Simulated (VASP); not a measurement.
# YHg (Pm-3m) in VASP: electric field gradients with LDA+U

Aim: the electric field gradients of YHg with LDA+U.

Program: VASP 6.6.1. These are calculated values, not measurements. Logs are shortened: lines on timing, memory, paths and dates and some standing lists are left out, and cuts for length are marked.

### 1 The cell of the first run

It takes space group Pm-3m (No. 221, cubic). The conventional cell has a = 3.680 Å, b = 3.680 Å, c = 3.680 Å, α = 90.00°, β = 90.00°, γ = 90.00°. Within 4.2 Å of Y (site symmetry m-3m) lie 8 Hg at 3.19 Å and 6 Y at 3.68 Å. Within 4.2 Å of Hg (site symmetry m-3m) lie 8 Y at 3.19 Å and 6 Hg at 3.68 Å.

### 2 Electric field gradients, LDA+U, collinear spin, zero start

Contents of INCAR:

```
SYSTEM = YHg
PREC = Accurate
ENCUT = 400
EDIFF = 1E-8
ISMEAR = -1
SIGMA = 0.05
LREAL = .FALSE.
LASPH = .TRUE.
NELM = 200
ALGO = Normal
ISIF = 2
LWAVE = .FALSE.
LCHARG = .FALSE.
ISPIN = 2
MAGMOM = 0 0
LORBIT = 11
LMAXMIX = 4
LDAU = .TRUE.
LDAUTYPE = 2
LDAUL = 2 -1
LDAUU = 8 0
LDAUJ = 0 0
LDAUPRINT = 1
GGA = CA
LEFG = .TRUE.
NBANDS = 22
GGA_COMPAT = .FALSE.
```

Contents of KPOINTS:

```
regular mesh
0
G
  10 10 10
  0 0 0
```

Contents of POSCAR:

```
YHg
1.0
    3.6800000000      0.0000000000      0.0000000000
    0.0000000000      3.6800000000      0.0000000000
    0.0000000000      0.0000000000      3.6800000000
Y Hg
1 1
Direct
    0.5000000000      0.5000000000      0.5000000000
    0.0000000000      0.0000000000      0.0000000000
```

Potentials or basis: VASP PAW LDA potentials, release 64 (Y_sv, Hg).

Command:

```sh
> cat potpaw_LDA.64/Y_sv/POTCAR potpaw_LDA.64/Hg/POTCAR > POTCAR
> mpirun -np 1 vasp_std > vasp.out
```

OUTCAR:

```text
SYSTEM = YHg
   PREC = Accurate
   ENCUT = 400
   EDIFF = 1E-8
   ISMEAR = -1
   LREAL = .FALSE.
   LASPH = .TRUE.
   NELM = 200
   ISIF = 2
   ISPIN = 2
   LORBIT = 11
   GGA = CA

 ion  position               nearest neighbor table
   1  0.500  0.500  0.500-   2 3.19   2 3.19   2 3.19   2 3.19   2 3.19   2 3.19   2 3.19   2 3.19

   2  0.000  0.000  0.000-   1 3.19   1 3.19   1 3.19   1 3.19   1 3.19   1 3.19   1 3.19   1 3.19

  LATTYP: Found a simple cubic cell.
 ALAT       =     3.6800000000

  Lattice vectors:

 A1 = (   3.6800000000,   0.0000000000,   0.0000000000)
 A2 = (   0.0000000000,   3.6800000000,   0.0000000000)
 A3 = (   0.0000000000,   0.0000000000,   3.6800000000)

Analysis of symmetry for initial positions (statically):
=====================================================================
 Subroutine PRICEL returns:
 Original cell was already a primitive cell.

 Routine SETGRP: Setting up the symmetry group for a
 simple cubic supercell.

 Subroutine GETGRP returns: Found 48 space group operations
 (whereof 48 operations were pure point group operations)
 out of a pool of 48 trial point group operations.

The static configuration has the point symmetry O_h .

Analysis of symmetry for dynamics (positions and initial velocities):
=====================================================================
 Subroutine PRICEL returns:
 Original cell was already a primitive cell.

 Routine SETGRP: Setting up the symmetry group for a
 simple cubic supercell.

 Subroutine GETGRP returns: Found 48 space group operations
 (whereof 48 operations were pure point group operations)
 out of a pool of 48 trial point group operations.

The dynamic configuration has the point symmetry O_h .

Analysis of structural, dynamic, and magnetic symmetry:
=====================================================================
 Subroutine PRICEL returns:
 Original cell was already a primitive cell.

 Routine SETGRP: Setting up the symmetry group for a
 simple cubic supercell.

 Subroutine GETGRP returns: Found 48 space group operations
 (whereof 48 operations were pure point group operations)
 out of a pool of 48 trial point group operations.

The overall configuration has the point symmetry O_h .

 Subroutine INISYM returns: Found 48 space group operations
 (whereof 48 operations are pure point group operations),
 and found     1 'primitive' translations

----------------------------------------------------------------------------------------

                                     Primitive cell

  volume of cell :      49.8360

  direct lattice vectors                    reciprocal lattice vectors
     3.680000000  0.000000000  0.000000000     0.271739130  0.000000000  0.000000000
     0.000000000  3.680000000  0.000000000     0.000000000  0.271739130  0.000000000
     0.000000000  0.000000000  3.680000000     0.000000000  0.000000000  0.271739130

  length of vectors
     3.680000000  3.680000000  3.680000000     0.271739130  0.271739130  0.271739130

  position of ions in fractional coordinates (direct lattice)
     0.500000000  0.500000000  0.500000000
     0.000000000  0.000000000  0.000000000

  ion indices of the primitive-cell ions
[... 111 lines left out ...]
  energy-cutoff  :      400.00
  volume of cell :       49.84
 maximum number of plane-waves:       925
   NGX = 13   NGY = 13   NGZ = 13

 number of electron      22.9999989 magnetization       0.0000014

atom =   1  type =  1  l = 2

 onsite density matrix

spin component  1

  0.0696  0.0000 -0.0000 -0.0000  0.0000
  0.0000  0.0696 -0.0000 -0.0000  0.0000
 -0.0000 -0.0000  0.0324 -0.0000  0.0000
 -0.0000 -0.0000 -0.0000  0.0696  0.0000
  0.0000  0.0000  0.0000  0.0000  0.0324

spin component  2

  0.0696  0.0000 -0.0000 -0.0000  0.0000
  0.0000  0.0696 -0.0000 -0.0000  0.0000
 -0.0000 -0.0000  0.0324 -0.0000  0.0000
 -0.0000 -0.0000 -0.0000  0.0696  0.0000
  0.0000  0.0000  0.0000  0.0000  0.0324

 occupancies and eigenvectors

  o =  0.0324  v =  0.0000  0.0000  0.0000  0.0000  0.0000  0.0000 -0.0000 -0.2836 -0.0000  0.9589      0.0000  0.0000  0.0000  0.0000  0.0000  0.0000  0.0000  0.0000  0.0000  0.0000
  o =  0.0324  v =  0.0000  0.0000  0.0000  0.0000  0.0000  0.0000 -0.0000  0.9589  0.0000  0.2836      0.0000  0.0000  0.0000  0.0000  0.0000  0.0000  0.0000  0.0000  0.0000  0.0000
  o =  0.0324  v =  0.0000  0.0000  0.2402  0.0000 -0.9707  0.0000  0.0000  0.0000  0.0000  0.0000      0.0000  0.0000  0.0000  0.0000  0.0000  0.0000  0.0000  0.0000  0.0000  0.0000
  o =  0.0324  v =  0.0000 -0.0000  0.9707  0.0000  0.2402  0.0000  0.0000  0.0000  0.0000  0.0000      0.0000  0.0000  0.0000  0.0000  0.0000  0.0000  0.0000  0.0000  0.0000  0.0000
  o =  0.0696  v =  0.0000  0.0000  0.0000  0.0000  0.0000  0.0000  0.9096 -0.0000  0.4156  0.0000      0.0000  0.0000  0.0000  0.0000  0.0000  0.0000  0.0000  0.0000  0.0000  0.0000
  o =  0.0696  v =  0.0000  0.0000  0.0000  0.0000  0.0000  0.0000  0.4156  0.0000 -0.9096 -0.0000      0.0000  0.0000  0.0000  0.0000  0.0000  0.0000  0.0000  0.0000  0.0000  0.0000
  o =  0.0696  v =  0.0000  0.0000  0.0000  0.0000  0.0000  1.0000  0.0000  0.0000  0.0000  0.0000      0.0000  0.0000  0.0000  0.0000  0.0000  0.0000  0.0000  0.0000  0.0000  0.0000
  o =  0.0696  v =  0.0000  0.9998  0.0000  0.0211  0.0000  0.0000  0.0000  0.0000  0.0000  0.0000      0.0000  0.0000  0.0000  0.0000  0.0000  0.0000  0.0000  0.0000  0.0000  0.0000
  o =  0.0696  v =  0.0000 -0.0211 -0.0000  0.9998 -0.0000  0.0000  0.0000  0.0000  0.0000  0.0000      0.0000  0.0000  0.0000  0.0000  0.0000  0.0000  0.0000  0.0000  0.0000  0.0000
  o =  0.0696  v =  1.0000  0.0000  0.0000  0.0000  0.0000  0.0000  0.0000  0.0000  0.0000  0.0000      0.0000  0.0000  0.0000  0.0000  0.0000  0.0000  0.0000  0.0000  0.0000  0.0000

 number of electron      22.9999989 magnetization      -0.0000005

 Free energy of the ion-electron system (eV)
  ---------------------------------------------------
  ext. energy  EPLUGINS =         0.00000000
  ---------------------------------------------------
  free energy    TOTEN  =        -6.55135637 eV

  energy without entropy =       -6.54723487  energy(sigma->0) =       -6.54929562

 E-fermi :   4.8583     XC(G=0): -10.8944

 val. band max:        4.8214224724   @ k =   0.4000   0.4000   0.4000
 cond. band min:       4.9001934297   @ k =   0.2000   0.2000   0.0000
 fundamental gap:      0.0787709574
 Fermi energy:         4.8583388880

 spin component 1

 k-point     1 :       0.0000    0.0000    0.0000
  band No.  band energies     occupation
      1     -40.1251      1.00000
      2     -20.0469      1.00000
      3     -20.0469      1.00000
      4     -20.0469      1.00000
      5      -4.0094      1.00000
      6      -3.3649      1.00000
[... 1193 lines left out ...]
     21      15.7066      0.00000
     22      17.9100      0.00000

 [... further k-points ...]

------------------------ aborting loop because EDIFF is reached ----------------------------------------

  FORCE on cell =-STRESS in cart. coord.  units (eV):
  Direction    XX          YY          ZZ          XY          YZ          ZX
  --------------------------------------------------------------------------------------
  -------------------------------------------------------------------------------------
  Total        2.1945132      2.1945132      2.1945132      0.0000000     -0.0000000      0.0000000
  in kB       70.5513484     70.5513484     70.5513484      0.0000000     -0.0000000      0.0000000
  external PRESSURE =      70.5513484 kB  Pullay stress =       0.0000000 kB

 VOLUME and BASIS-vectors are now :
 -----------------------------------------------------------------------------
  energy-cutoff  :      400.00
  volume of cell :       49.84
      direct lattice vectors                 reciprocal lattice vectors
     3.680000000  0.000000000  0.000000000     0.271739130  0.000000000  0.000000000
     0.000000000  3.680000000  0.000000000     0.000000000  0.271739130  0.000000000
     0.000000000  0.000000000  3.680000000     0.000000000  0.000000000  0.271739130

 POSITION                                       TOTAL-FORCE (eV/Angst)
 -----------------------------------------------------------------------------------
      1.84000      1.84000      1.84000         0.000000      0.000000      0.000000
      0.00000      0.00000      0.00000         0.000000      0.000000      0.000000
 -----------------------------------------------------------------------------------
    total drift:                                0.000000      0.000000     -0.000000

  FREE ENERGIE OF THE ION-ELECTRON SYSTEM (eV)
  ---------------------------------------------------
  free  energy   TOTEN  =        -6.5513563718 eV

  energy  without entropy=       -6.5472348740  energy(sigma->0) =       -6.54929562

 Electric field gradients (V/A^2)
---------------------------------------------------------------------
 ion       V_xx      V_yy      V_zz      V_xy      V_xz      V_yz
---------------------------------------------------------------------
   1       0.000     0.000    -0.000     0.000    -0.000     0.000
   2       0.000     0.000    -0.000    -0.000     0.000     0.000
---------------------------------------------------------------------

 Electric field gradients after diagonalization (V/A^2)
 (convention: |V_zz| > |V_xx| > |V_yy|)
----------------------------------------------------------------------
 ion       V_xx      V_yy      V_zz     asymmetry (V_yy - V_xx)/ V_zz
----------------------------------------------------------------------
   1       0.000     0.000    -0.000       0.060
   2       0.000     0.000    -0.000       0.013
----------------------------------------------------------------------

           NMR quadrupolar parameters

 Cq : quadrupolar parameter    Cq=e*Q*V_zz/h
 eta: asymmetry parameters     (V_yy - V_xx)/ V_zz
 Q  : nuclear electric quadrupole moment in mb (millibarn)
----------------------------------------------------------------------
 ion       Cq(MHz)       eta       Q (mb)
----------------------------------------------------------------------
   1      -0.000       0.060       1.000
   2      -0.000       0.013       1.000
----------------------------------------------------------------------

 total charge

# of ion       s       p       d       f       tot
--------------------------------------------------
    1        2.279   6.442   0.534   0.029   9.284
    2        0.927   0.563   9.203   0.000  10.693
--------------------------------------------------
tot          3.206   7.005   9.737   0.029  19.977

 magnetization (x)

# of ion       s       p       d       f       tot
--------------------------------------------------
    1       -0.000   0.000   0.000   0.000  -0.000
    2       -0.000  -0.000  -0.000   0.000  -0.000
--------------------------------------------------
tot         -0.000   0.000   0.000   0.000  -0.000
```

Wall time 41 s (1 thread of Intel Xeon (Emerald Rapids), shared host); peak memory 0.2 GiB.

What came out:

```yaml
Free_energy: -6.5514 eV
Pressure: 7.1 GPa
Net_moment: 0.00 μB per cell
Largest_electric_field_gradient_by_atom: under 0.05 V/Å² on every atom
Valence_electrons_inside_the_program's_atomic_spheres: Y 9.28; Hg 10.69
```

Eigenvalues of the final occupation matrices:
| site | spin | trace | eigenvalues |
| --- | --- | --- | --- |
| site 1 d | 1 | 0.27 | 0.03 0.03 0.07 0.07 0.07 |
| site 1 d | 2 | 0.27 | 0.03 0.03 0.07 0.07 0.07 |

Caveat: the cell stands under pressure; no moment was typed at the start, so none could form; spin-orbit coupling is left out, which moves the levels of the heavy elements; the U is typed as a test and isn't derived for this compound.
